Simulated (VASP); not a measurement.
Set up this calculation in VASP 6.6.1, as the native input.

- Task: single point
- Functional: PBE
- Potentials or basis: VASP PAW PBE potentials, release 64 (Sb_d_GW, Ni_sv_GW)
- Cutoff: 690 eV
- k mesh: 7 × 7 × 5
- Occupations: fermi-dirac, width 0.05 eV
- Spin: collinear spin, ferromagnetic start
- Starting moments: [0.0, 0.0, 0.5, 0.5] μB
- Fixed moment: 1 μB
- Dipole correction: no
- Further INCAR settings: ALGO = Normal; EDIFF = 1e-06; NBANDS = 45

The structure of NiSb lies in POSCAR:

```
NiSb
1.0
    3.9280000000      0.0000000000      0.0000000000
   -1.9640000000      3.4017477861      0.0000000000
    0.0000000000      0.0000000000      5.1200000000
Sb Ni
2 2
Direct
    0.6666666667      0.3333333333      0.7500000000
    0.3333333333      0.6666666667      0.2500000000
    0.0000000000      0.0000000000      0.5000000000
    0.0000000000      0.0000000000      0.0000000000
```

The input as run:

INCAR

```
SYSTEM = NiSb
PREC = Accurate
ENCUT = 690
EDIFF = 1E-6
ISMEAR = -1
SIGMA = 0.05
LREAL = .False.
LASPH = .True.
NELM = 200
ALGO = Normal
ISIF = 2
LWAVE = .False.
LCHARG = .False.
ISPIN = 2
MAGMOM = 0 0 0.5 0.5
LORBIT = 11
NUPDOWN = 1.0
LMAXMIX = 4
GGA = PE
NBANDS = 45
GGA_COMPAT = .False.
```

KPOINTS

```
Automatic mesh
0
Gamma
  7 7 5
  0 0 0
```

Potentials or basis: VASP PAW PBE potentials, release 64 (Sb_d_GW, Ni_sv_GW).

The run is started by

```bash
$ cat potpaw_PBE.64/Sb_d_GW/POTCAR potpaw_PBE.64/Ni_sv_GW/POTCAR > POTCAR
$ mpirun -np 1 vasp_std > vasp.out
```

It gave:

```
Pressure                                              : 4.6 GPa
Net moment                                            : 1.00 μB per cell
Site moments                                          : Sb +0.10; Ni +0.34 μB
Valence electrons inside the program's atomic spheres : Sb 12.80; Ni 16.42
```

Caveat: the cell stands under pressure; the total moment is fixed, so each spin has its own Fermi level and the state may be an excited one.

Run time: 4.3 min on 1 thread of Intel(R) Xeon(R) Platinum 8559C (Emerald Rapids), on a shared host, peak memory 0.42 GiB.
